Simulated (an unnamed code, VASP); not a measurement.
# SbSeBr3: VASP beside the unnamed code

```xyz
5
Lattice="5.1280 0.0000 0.0000 -2.5640 4.4409 0.0000 0.0000 0.0000 7.0236" Properties=species:S:1:pos:R:3 pbc="T T T"
Sb    0.0000    0.0000    0.0000
Se    0.0000    2.9606    0.0000
Br    0.0000    0.0000    3.5118
Br    2.5640    1.4803    3.5118
Br    0.0000    2.9606    3.5118
```

Alike in both runs: functional PBE; k mesh 12 × 12 × 6; occupations gaussian, width 0.1 eV; no spin polarisation.

The unnamed code relaxed the structure, and its values are those at the end. VASP's run is a single point on that final structure, the one shown.

```csv
,VASP,unnamed code
version,VASP 6.6.1,unnamed code
potentials or method,"VASP PAW PBE potentials, release 64 (Sb, Se, Br)","scalar-relativistic, plane waves, PAW"
plane-wave cutoff (eV),520,420
valence electrons in the cell,32,52
```

|  | VASP | unnamed code | unnamed code less VASP |
| --- | --- | --- | --- |
| gap on the k mesh at the Fermi level (eV) | none | none | - |
| pressure (GPa) | 0.0 | 0.0 | +0.03 |

A gap of «none» marks a metal or a gap that the smearing closes. The functional is the same, so the differences come from potentials, cutoffs and numerics. VASP's potentials hold 32 valence electrons a cell and the unnamed code's 52, so a difference there can come from the potentials and not from the codes.

Spin-orbit coupling is off throughout.

How long it took:

- unnamed code: 127 s of wall time on 1 thread of an Arm Neoverse V2, started by `dft run input.yaml --threads 1 --pin off --max-ram 2560MiB --backend cpu --events-out ev --progress --plain --runs-dir out`.

Each run was timed once on a shared host, so it is rough. The unnamed code's time covers its whole relaxation, of 4 steps. The unnamed code was a development build. These times show the scale of the cost.
